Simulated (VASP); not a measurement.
**SnO: single point with PBEsol+D3(BJ)**

SnO:

```
Sn O
1.0
     3.80200    0.00000    0.00000
     0.00000    3.80200    0.00000
     0.00000    0.00000    4.83600
Sn O
2 2
Direct
  0.00000 0.50000 0.23850
  0.50000 0.00000 0.76150
  0.00000 0.00000 0.00000
  0.50000 0.50000 0.00000
```

```json
{
  "Program": "VASP 6.6.1",
  "Task": "single point",
  "Functional": "PBEsol",
  "Dispersion": "D3(BJ)",
  "Potentials or basis": "VASP PAW PBE potentials, release 64 (Sn_d, O)",
  "Cutoff": "520 eV",
  "k mesh": "12 × 12 × 10",
  "Occupations": "gaussian, width 0.15 eV",
  "Spin": "no spin polarisation"
}
```

```
Pressure                   : -1.9 GPa
Largest force              : 0.151 eV/Å
Band gap on the k mesh     : zero (filled and empty bands touch)
Dispersion energy per atom : -0.216 eV
```

Forces in eV/Å, atoms in the order of the input:
```
Sn   0.000  0.000  0.151
Sn   0.000  0.000 -0.151
O    0.000  0.000  0.000
O    0.000  0.000  0.000
```

Stress tensor (GPa, compression positive):
```
-1.73  0.00  0.00
 0.00 -1.73  0.00
 0.00  0.00 -2.13
```

Levels at points of the mesh, in eV from the Fermi level:
```csv
k point,band 16,band 17,band 18,band 19,band 20,band 21,band 22,band 23,band 24,band 25
"(0.00, 0.00, 0.00)",-6.45,-3.61,-3.30,-3.30,-0.11,1.94,4.18,4.55,4.55,5.55
"(0.50, 0.00, 0.00)",-5.17,-5.00,-5.00,-2.85,-2.85,3.04,3.04,5.78,5.78,5.84
"(0.50, 0.50, 0.00)",-5.30,-2.63,-2.63,-2.00,-2.00,-0.10,-0.10,4.25,4.25,7.11
"(0.00, 0.00, 0.50)",-3.68,-3.32,-3.32,-3.24,-2.35,1.48,2.79,2.79,3.53,7.71
"(0.50, 0.00, 0.50)",-5.64,-4.96,-4.96,-1.86,-1.86,2.43,2.43,5.28,5.28,6.53
"(0.50, 0.50, 0.50)",-5.77,-2.82,-2.82,-2.63,-2.63,2.20,2.20,3.88,3.88,5.44
```

Run time: 4.4 min on 1 thread of Intel(R) Xeon(R) Platinum 8259CL CPU @ 2.50GHz (Skylake/Cascade Lake) (shared host), peak memory 0.37 GiB.

Caveat: semilocal functionals underestimate gaps, and a narrow one can read as zero; the PAW data sets were made with another functional, which shifts forces and pressure a little; spin-orbit coupling is left out, which moves the levels of the heavy elements.
